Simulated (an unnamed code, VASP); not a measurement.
Sc3B2N in VASP and in the unnamed code

```
Sc B N
1.0
    -2.62088    2.62088    3.62789
     2.62088   -2.62088    3.62789
     2.62088    2.62088   -3.62789
Sc B N
3 2 1
Direct
  0.50000 0.00000 0.50000
  0.00000 0.50000 0.50000
  0.50000 0.50000 0.00000
  0.81124 0.81124 0.00000
  0.18876 0.18876 0.00000
  0.00000 0.00000 0.00000
```

Alike in both runs: functional PBE; k mesh 6 × 6 × 6; occupations gaussian, width 0.1 eV; no spin polarisation.

The unnamed code relaxed the structure, and its values are those at the end. VASP's run is a single point on that final structure, the one shown.

|  | VASP | unnamed code |
| --- | --- | --- |
| version | VASP 6.6.1 | unnamed code |
| potentials or method | VASP PAW PBE potentials, release 64 (Sc_sv, B, N) | scalar-relativistic, plane waves, PAW |
| plane-wave cutoff (eV) | 520 | 420 |
| valence electrons in the cell | 44 | 44 |

The unnamed code gave:

* gap on the k mesh at the Fermi level (eV): none
* pressure (GPa): 0.1

Problem. What did VASP give for the same quantities?

Solution. gap on the k mesh at the Fermi level (eV): none; pressure (GPa): 0.2.

A gap of «none» marks a metal or a gap that the smearing closes.

Run times:

|  | VASP | unnamed code |
| --- | --- | --- |
| wall time | not given | 16 s |
| run on | 1 core | 1 thread |
| processor | virtual AMD Turin | Intel Xeon 6975P-C (Granite Rapids) |
| launch command | `mpirun -np 1 vasp_std > vasp.out` | `dft run input.yaml --threads 1 --pin off --max-ram 2560MiB --backend cpu --events-out ev --progress --plain --runs-dir out` |

Each time is that of a single run on a host shared with other jobs, which can slow it. The unnamed code's time covers its whole relaxation, of 6 steps. The unnamed code was a development build.
